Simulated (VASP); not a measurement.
# Mn (Im-3m) in VASP: further runs

Runs on Mn. Level: PBE. Tasks: single point.

All numbers are computed with VASP 6.6.1; they aren't measurements. Logs are shortened: lines on timing, memory, paths and dates and some standing lists are left out, and cuts for length are marked.

**1. The cell of the first run**

The structure is cubic, space group Im-3m (No. 229). Conventional cell: a = 2.749 Å, b = 2.749 Å, c = 2.749 Å, α = 90.00°, β = 90.00°, γ = 90.00°. Within 3.1 Å of Mn (site symmetry m-3m) lie 14 Mn at 2.38 to 2.75 Å.

**2. Single point, PBE, collinear spin, ferromagnetic start (volume scaled by 0.95)**

Contents of INCAR:

```
PREC     = Accurate       # precision mode
ENCUT    = 520            # plane-wave cutoff, eV
EDIFF    = 1E-7           # SCF threshold, eV
ISMEAR   = -1             # smearing method
SIGMA    = 0.03           # smearing width, eV
LREAL    = F              # projectors in reciprocal space
LASPH    = T              # aspherical terms in the spheres
NELM     = 150            # most SCF steps
ALGO     = Normal         # electronic algorithm
ISIF     = 2              # what is computed and relaxed
LWAVE    = F              # write WAVECAR
LCHARG   = F              # write CHGCAR
ISPIN    = 2              # spin polarisation
MAGMOM   = 4              # initial moments
LORBIT   = 11             # projections on sites
LMAXMIX  = 4              # l up to which the mixer works
GGA      = PE             # functional
NBANDS   = 16             # bands
```

Contents of KPOINTS:

```
Automatic mesh
0
Gamma
  20 20 20
```

Contents of POSCAR:

```
Mn
1.0
   -1.3744923044      1.3744923044      1.3744923044
    1.3744923044     -1.3744923044      1.3744923044
    1.3744923044      1.3744923044     -1.3744923044
Mn
1
Direct
    0.0000000000      0.0000000000      0.0000000000
```

Potentials or basis: VASP PAW PBE potentials, release 64 (Mn_pv).

Run with:

```sh
cat potpaw_PBE.64/Mn_pv/POTCAR > POTCAR
mpirun -np 1 vasp_std > vasp.out
```

OUTCAR:

```text
PREC = Accurate
   ENCUT = 520
   EDIFF = 1E-7
   ISMEAR = -1
   LREAL = F
   LASPH = T
   NELM = 150
   ISIF = 2
   ISPIN = 2
   LORBIT = 11
   GGA = PE

 ion  position               nearest neighbor table
   1  0.000  0.000  0.000-

  LATTYP: Found a body centered cubic cell.
 ALAT       =     2.7489846088

  Lattice vectors:

 A1 = (  -1.3744923044,   1.3744923044,   1.3744923044)
 A2 = (   1.3744923044,  -1.3744923044,   1.3744923044)
 A3 = (   1.3744923044,   1.3744923044,  -1.3744923044)

Analysis of symmetry for initial positions (statically):
=====================================================================
 Subroutine PRICEL returns:
 Original cell was already a primitive cell.

 Routine SETGRP: Setting up the symmetry group for a
 body centered cubic supercell.

 Subroutine GETGRP returns: Found 48 space group operations
 (whereof 48 operations were pure point group operations)
 out of a pool of 48 trial point group operations.

The static configuration has the point symmetry O_h .

Analysis of symmetry for dynamics (positions and initial velocities):
=====================================================================
 Subroutine PRICEL returns:
 Original cell was already a primitive cell.

 Routine SETGRP: Setting up the symmetry group for a
 body centered cubic supercell.

 Subroutine GETGRP returns: Found 48 space group operations
 (whereof 48 operations were pure point group operations)
 out of a pool of 48 trial point group operations.

The dynamic configuration has the point symmetry O_h .

Analysis of structural, dynamic, and magnetic symmetry:
=====================================================================
 Subroutine PRICEL returns:
 Original cell was already a primitive cell.

 Routine SETGRP: Setting up the symmetry group for a
 body centered cubic supercell.

 Subroutine GETGRP returns: Found 48 space group operations
 (whereof 48 operations were pure point group operations)
 out of a pool of 48 trial point group operations.

The overall configuration has the point symmetry O_h .

 Subroutine INISYM returns: Found 48 space group operations
 (whereof 48 operations are pure point group operations),
 and found     1 'primitive' translations

----------------------------------------------------------------------------------------

                                     Primitive cell

  volume of cell :      10.3869

  direct lattice vectors                    reciprocal lattice vectors
    -1.374492304  1.374492304  1.374492304     0.000000000  0.363770680  0.363770680
     1.374492304 -1.374492304  1.374492304     0.363770680  0.000000000  0.363770680
     1.374492304  1.374492304 -1.374492304     0.363770680  0.363770680  0.000000000

  length of vectors
     2.380690506  2.380690506  2.380690506     0.514449429  0.514449429  0.514449429

  position of ions in fractional coordinates (direct lattice)
     0.000000000  0.000000000  0.000000000

  ion indices of the primitive-cell ions
   primitive index   ion index
                 1           1

----------------------------------------------------------------------------------------

 KPOINTS: Automatic mesh

Automatic generation of k-mesh.
 Grid dimensions read from file:
 generate k-points for:   20   20   20

 Generating k-lattice:

  Cartesian coordinates                     Fractional coordinates (reciprocal lattice)
     0.000000000  0.018188534  0.018188534     0.050000000  0.000000000  0.000000000
     0.018188534  0.000000000  0.018188534     0.000000000  0.050000000  0.000000000
     0.018188534  0.018188534  0.000000000     0.000000000  0.000000000  0.050000000

  Length of vectors
     0.025722471  0.025722471  0.025722471

  Shift w.r.t. Gamma in fractional coordinates (k-lattice)
     0.000000000  0.000000000  0.000000000

 Subroutine IBZKPT returns following result:
 ===========================================

 Found    256 irreducible k-points:

 Following reciprocal coordinates:
            Coordinates               Weight
  0.000000  0.000000  0.000000      1.000000
  0.050000  0.000000  0.000000     12.000000
  0.100000  0.000000  0.000000     12.000000
  0.150000  0.000000  0.000000     12.000000
  0.200000  0.000000  0.000000     12.000000
  0.250000  0.000000  0.000000     12.000000
[... 16 lines left out ...]
  0.200000  0.100000  0.000000     48.000000
  0.250000  0.100000 -0.000000     48.000000
 [... further k-points ...]
   k-points           NKPTS =    256   k-points in BZ     NKDIM =    256   number of bands    NBANDS=     16
   number of dos      NEDOS =    301   number of ions     NIONS =      1
   total plane-waves  NPLWV =   5832
   dimension x,y,z NGX =    18 NGY =   18 NGZ =   18
   dimension x,y,z NGXF=    36 NGYF=   36 NGZF=   36
   ions per type =               1
   NGX,Y,Z   is equivalent  to a cutoff of  12.57, 12.57, 12.57 a.u.
   NGXF,Y,Z  is equivalent  to a cutoff of  25.14, 25.14, 25.14 a.u.
 SYSTEM =  unknown system
   PREC   = accura    normal or accurate (medium, high low for compatibility)
   ISTART =      0    job   : 0-new  1-cont  2-samecut
   ICHARG =      2    charge: 1-file 2-atom 10-const
   ISPIN  =      2    spin polarized calculation?
   LNONCOLLINEAR =      F non collinear calculations
   LSORBIT =      F    spin-orbit coupling
   LASPH  =      T    aspherical Exc in radial PAW
   ENCUT  =  520.0 eV  38.22 Ry    6.18 a.u.   4.43  4.43  4.43*2*pi/ulx,y,z
   NELM   =    150;   NELMIN=  2; NELMDL= -5     # of ELM steps
   EDIFF  = 0.1E-06   stopping-criterion for ELM
   LREAL  =      F    real-space projection
   EDIFFG = 0.1E-05   stopping-criterion for IOM
   NSW    =      0    number of steps for IOM
   IBRION =     -1    ionic relax: 0-MD 1-quasi-New 2-CG
   NFREE  =      0    steps in history (QN), initial steepest desc. (CG)
   ISIF   =      2    stress and relaxation
   ISYM   =      2    0-nonsym 1-usesym 2-fastsym
   POTIM  = 0.5000    time-step for ionic-motion
   TEBEG  =    0.0;   TEEND  =   0.0 temperature during run
   PSTRESS=    0.0 pullay stress
   NELECT =      13.0000    total number of electrons
   NUPDOWN=      -1.0000    fix difference up-down
   EMIN   =  10.00;   EMAX   =-10.00  energy-range for DOS
   EFERMI =   0.00;   METHOD = LEGACY
   ISMEAR =    -1;   SIGMA  =   0.03  broadening in eV -4-tet -1-fermi 0-gaus
   EFERMI_NEDOS =   21; number of points for ismear=-14 and -15
   IALGO  =     38    algorithm
   IMIX   =      4    mixing-type and parameters
     AMIX     =   0.40;   BMIX     =  1.00
     AMIX_MAG =   1.60;   BMIX_MAG =  1.00
  volume/ion in A,a.u.               =      10.39        70.09
  Fermi-wavevector in a.u.,A,eV,Ry     =   1.764251  3.333950 42.349230  3.112581
  Thomas-Fermi vector in A             =   2.832266
   LORBIT       =     11    0 simple, 1 ext, 2 COOP (PROOUT), +10 PAW based schemes
   GGA     = PE    functional components
   LHFCALC =     F    Hartree Fock is set to
   AEXX    =    0.0000 exact exchange contribution
   IVDW    =     0    specifies the selected vdW correction
   LEPSILON=     F    determine dielectric tensor
   LRPA    =     F    only Hartree local field effects (RPA)
 spin polarized calculation
  energy-cutoff  :      520.00
  volume of cell :       10.39
 maximum number of plane-waves:       321
 NGX is ok and might be reduce to    18
   NGX =  9   NGY =  9   NGZ =  9

 number of electron      12.9999978 magnetization       0.7092379

 Free energy of the ion-electron system (eV)
  ---------------------------------------------------
  ext. energy  EPLUGINS =         0.00000000
  ---------------------------------------------------
  free energy    TOTEN  =        -8.83114525 eV

  energy without entropy =       -8.82453315  energy(sigma->0) =       -8.82783920

 E-fermi :  11.3212     XC(G=0): -14.2258

 val. band max:       11.3188427298   @ k =   0.0500   0.0500   0.0000
 cond. band min:      11.3235452151   @ k =  -0.3500   0.3500   0.3000
 fundamental gap:      0.0047024853
 Fermi energy:        11.3212091655

 spin component 1

 k-point     1 :       0.0000    0.0000    0.0000
  band No.  band energies     occupation
      1     -37.0020      1.00000
      2     -37.0020      1.00000
      3     -37.0020      1.00000
      4       2.4784      1.00000
      5       9.4143      1.00000
      6       9.4143      1.00000
[... 8 lines left out ...]
     15      42.9427      0.00000
     16      47.5332      0.00000

 k-point     2 :       0.0500    0.0000    0.0000
  band No.  band energies     occupation
      1     -37.0234      1.00000
      2     -37.0086      1.00000
      3     -37.0021      1.00000
      4       2.5940      1.00000
      5       9.3734      1.00000
      6       9.4093      1.00000
[... 8 lines left out ...]
     15      43.2509      0.00000
     16      45.9774      0.00000
[... 387 lines left out ...]
      5       8.6297      1.00000
      6       8.9053      1.00000
[... 8 lines left out ...]
     15      42.4968      0.00000
     16      44.1937      0.00000

 k-point    24 :       0.2500    0.1000   -0.0000
  band No.  band energies     occupation
      1     -37.5687      1.00000
      2     -37.1866      1.00000
      3     -37.0333      1.00000
      4       5.8093      1.00000
      5       8.4064      1.00000
      6       8.9867      1.00000
[... 8 lines left out ...]
     15      42.8740      0.00000
     16      44.3584      0.00000

 [... further k-points ...]

 spin component 2

 k-point     1 :       0.0000    0.0000    0.0000
  band No.  band energies     occupation
      1     -36.1945      1.00000
      2     -36.1945      1.00000
      3     -36.1945      1.00000
      4       2.5901      1.00000
      5      10.0061      1.00000
      6      10.0061      1.00000
[... 8 lines left out ...]
     15      43.0702      0.00000
     16      47.7731      0.00000

 k-point     2 :       0.0500    0.0000    0.0000
  band No.  band energies     occupation
      1     -36.2165      1.00000
      2     -36.2013      1.00000
      3     -36.1946      1.00000
      4       2.7061      1.00000
      5       9.9631      1.00000
      6       9.9996      1.00000
[... 8 lines left out ...]
     15      43.3852      0.00000
     16      46.2694      0.00000
[... 387 lines left out ...]
      5       9.1830      1.00000
      6       9.4485      1.00000
[... 8 lines left out ...]
     15      43.0615      0.00000
     16      44.4920      0.00000

 k-point    24 :       0.2500    0.1000   -0.0000
  band No.  band energies     occupation
      1     -36.7776      1.00000
      2     -36.3837      1.00000
      3     -36.2268      1.00000
      4       6.0225      1.00000
      5       8.9495      1.00000
      6       9.4754      1.00000
[... 8 lines left out ...]
     15      43.0372      0.00000
     16      44.6766      0.00000

 [... further k-points ...]

------------------------ aborting loop because EDIFF is reached ----------------------------------------

  FORCE on cell =-STRESS in cart. coord.  units (eV):
  Direction    XX          YY          ZZ          XY          YZ          ZX
  --------------------------------------------------------------------------------------
  -------------------------------------------------------------------------------------
  Total        0.9114162      0.9114162      0.9114162      0.0000000     -0.0000000      0.0000000
  in kB      140.5854614    140.5854614    140.5854614      0.0000000     -0.0000000      0.0000000
  external PRESSURE =     140.5854614 kB  Pullay stress =       0.0000000 kB

 VOLUME and BASIS-vectors are now :
 -----------------------------------------------------------------------------
  energy-cutoff  :      520.00
  volume of cell :       10.39
      direct lattice vectors                 reciprocal lattice vectors
    -1.374492304  1.374492304  1.374492304     0.000000000  0.363770680  0.363770680
     1.374492304 -1.374492304  1.374492304     0.363770680  0.000000000  0.363770680
     1.374492304  1.374492304 -1.374492304     0.363770680  0.363770680  0.000000000

 POSITION                                       TOTAL-FORCE (eV/Angst)
 -----------------------------------------------------------------------------------
      0.00000      0.00000      0.00000         0.000000     -0.000000      0.000000
 -----------------------------------------------------------------------------------
    total drift:                                0.000000     -0.000000      0.000000

  FREE ENERGIE OF THE ION-ELECTRON SYSTEM (eV)
  ---------------------------------------------------
  free  energy   TOTEN  =        -8.8311452483 eV

  energy  without entropy=       -8.8245331502  energy(sigma->0) =       -8.82783920

 total charge

# of ion       s       p       d       tot
------------------------------------------
    1        0.431   6.434   5.181  12.046

 magnetization (x)

# of ion       s       p       d       tot
------------------------------------------
    1       -0.003  -0.011   0.720   0.706
```

It took 47 s on 1 thread of Intel Xeon 6975P-C (Granite Rapids), shared host; peak memory 0.18 GiB.

What came out:

```
Free energy                                           : -8.8311 eV
Pressure                                              : 14.1 GPa
Net moment                                            : 0.71 μB per cell
Site moments                                          : Mn +0.71 μB
Valence electrons inside the program's atomic spheres : Mn 12.05
```

Levels at points of the mesh, in eV from the Fermi level:
Spin up:
```tsv
k point	band 4	band 5	band 6	band 7	band 8	band 9	band 10	band 11
(0.00, 0.00, 0.00)	-8.84	-1.91	-1.91	-1.91	-0.02	-0.02	24.04	24.04
(0.50, 0.00, 0.00)	-5.34	-3.41	0.02	0.29	0.68	1.75	9.50	18.21
(0.50, 0.50, 0.50)	-5.28	-5.28	1.37	1.37	1.37	10.87	10.87	10.87
```
Spin down:
```csv
k point,band 2,band 3,band 4,band 5,band 6,band 7,band 8,band 9,band 10,band 11
"(0.00, 0.00, 0.00)",-47.52,-47.52,-8.73,-1.32,-1.32,-1.32,0.87,0.87,24.02,24.02
"(0.50, 0.00, 0.00)",-47.79,-47.52,-4.92,-2.88,0.78,0.83,1.20,2.44,9.96,18.29
"(0.50, 0.50, 0.50)",-48.11,-48.11,-4.71,-4.71,2.05,2.05,2.05,11.00,11.00,11.00
```

Caveat: the cell differs from its parent crystal (volume scaled by 0.95); the moment fell far below its start of 4 μB, so a state of higher moment may lie lower in energy.

**3. Single point, PBE, collinear spin, ferromagnetic start (volume scaled by 0.975)**

Contents of INCAR:

```
ALGO = Normal ; EDIFF = 1E-7
ENCUT = 520 ; GGA = PE
ISIF = 2 ; ISMEAR = -1
ISPIN = 2 ; LASPH = True
LCHARG = True ; LELF = True
LMAXMIX = 4 ; LORBIT = 11
LREAL = False ; LVHAR = True
LWAVE = False ; MAGMOM = 4
NBANDS = 16 ; NELM = 150
PREC = Accurate ; SIGMA = 0.03
```

Contents of KPOINTS:

```
k-points
0
Gamma
  20 20 20
```

Contents of POSCAR:

```
Mn
1.0
   -1.3864450114      1.3864450114      1.3864450114
    1.3864450114     -1.3864450114      1.3864450114
    1.3864450114      1.3864450114     -1.3864450114
Mn
1
Direct
    0.0000000000      0.0000000000      0.0000000000
```

Potentials or basis: VASP PAW PBE potentials, release 64 (Mn_pv).

Run with:

```sh
cat potpaw_PBE.64/Mn_pv/POTCAR > POTCAR
mpirun -np 1 vasp_std > vasp.out
```

Run time: 38 s. Hardware: 1 thread of Intel Xeon 6975P-C (Granite Rapids), shared host; peak memory 0.17 GiB.

The run converged. Its results:

```yaml
Free_energy: -8.8490 eV
Pressure: 6.6 GPa
Net_moment: 0.81 μB per cell
Site_moments: Mn +0.81 μB
Valence_electrons_inside_the_program's_atomic_spheres: Mn 11.99
```

Levels at points of the mesh, in eV from the Fermi level:
Spin up:
```tsv
k point	band 3	band 4	band 5	band 6	band 7	band 8	band 9	band 10	band 11	band 12
(0.00, 0.00, 0.00)	-48.35	-8.70	-1.86	-1.86	-1.86	-0.05	-0.05	23.85	23.85	23.85
(0.50, 0.00, 0.00)	-48.35	-5.18	-3.30	-0.01	0.24	0.66	1.66	9.20	18.04	21.73
(0.50, 0.50, 0.50)	-48.88	-5.11	-5.11	1.30	1.30	1.30	10.66	10.66	10.66	17.22
```
Spin down:
```
           k point  band 4  band 5  band 6  band 7  band 8  band 9
(0.00, 0.00, 0.00)   -8.58   -1.18   -1.18   -1.18    0.95    0.95
(0.50, 0.00, 0.00)   -4.70   -2.70    0.77    0.90    1.27    2.45
(0.50, 0.50, 0.50)   -4.45   -4.45    2.07    2.07    2.07   10.81
```

Caveat: the cell differs from its parent crystal (volume scaled by 0.975); the moment fell far below its start of 4 μB, so a state of higher moment may lie lower in energy.

**4. Single point, PBE, collinear spin, ferromagnetic start**

This run uses another cell than the first one, of 10.93 Å³/atom, 1.053 times its volume.

Contents of INCAR:

```
PREC = Accurate
ENCUT = 520
EDIFF = 1E-6
ISMEAR = -1
SIGMA = 0.03
LREAL = False
LASPH = True
NELM = 150
ALGO = Normal
ISIF = 2
LWAVE = False
LCHARG = False
ISPIN = 2
MAGMOM = 4
LORBIT = 11
LMAXMIX = 4
GGA = PE
NBANDS = 16
```

Contents of KPOINTS:

```
Automatic mesh
0
Gamma
  20 20 20
```

Contents of POSCAR:

```
Mn
1.0
   -1.3981951056      1.3981951056      1.3981951056
    1.3981951056     -1.3981951056      1.3981951056
    1.3981951056      1.3981951056     -1.3981951056
Mn
1
Direct
    0.0000000000      0.0000000000      0.0000000000
```

Run with:

```sh
cat potpaw_PBE.64/Mn_pv/POTCAR > POTCAR
mpirun -np 1 vasp_std > vasp.out
```

Run time: 38 s. Hardware: 1 thread of Intel Xeon 6975P-C (Granite Rapids), shared host; peak memory 0.17 GiB.

Results (log left out):

```
Free energy                                           : -8.8548 eV
Pressure                                              : 0.0 GPa
Net moment                                            : 0.87 μB per cell
Site moments                                          : Mn +0.86 μB
Valence electrons inside the program's atomic spheres : Mn 11.94
```

Levels at points of the mesh, in eV from the Fermi level:
Spin up:
| k point | band 5 | band 6 | band 7 | band 8 | band 9 | band 10 |
| --- | --- | --- | --- | --- | --- | --- |
| (0.00, 0.00, 0.00) | -1.80 | -1.80 | -1.80 | -0.07 | -0.07 | 23.67 |
| (0.50, 0.00, 0.00) | -3.18 | -0.03 | 0.21 | 0.65 | 1.59 | 8.93 |
| (0.50, 0.50, 0.50) | -4.93 | 1.25 | 1.25 | 1.25 | 10.46 | 10.46 |
Spin down:
```
           k point  band 3  band 4  band 5  band 6  band 7  band 8  band 9  band 10
(0.00, 0.00, 0.00)  -47.37   -8.43   -1.08   -1.08   -1.08    1.01    1.01    23.64
(0.50, 0.00, 0.00)  -47.37   -4.51   -2.54    0.76    0.95    1.32    2.43     9.50
(0.50, 0.50, 0.50)  -47.88   -4.23   -4.23    2.07    2.07    2.07   10.62    10.62
```

Caveat: the moment fell far below its start of 4 μB, so a state of higher moment may lie lower in energy.

**5. Summary**

| cell | gap on the mesh (eV) | pressure (GPa) | moment (μB) |
| --- | --- | --- | --- |
| a = 2.381 Å, angles 109.5°, 1 atom | none | 14.1 | 0.71 |
| a = 2.401 Å, angles 109.5°, 1 atom | none | 6.6 | 0.81 |
| a = 2.422 Å, angles 109.5°, 1 atom | none | 0.0 | 0.87 |

Alike in all rows: task single point; level PBE; potentials or basis VASP PAW PBE potentials, release 64 (Mn_pv); spin collinear, ferromagnetic start; k mesh 20 × 20 × 20; cutoff (eV) 520; smearing fermi-dirac 0.03 eV.

Caveats: the moment fell far below its start of 4 μB, so a state of higher moment may lie lower in energy.

Total energies depend on the potentials used, so only differences within one code and one set of settings carry meaning.
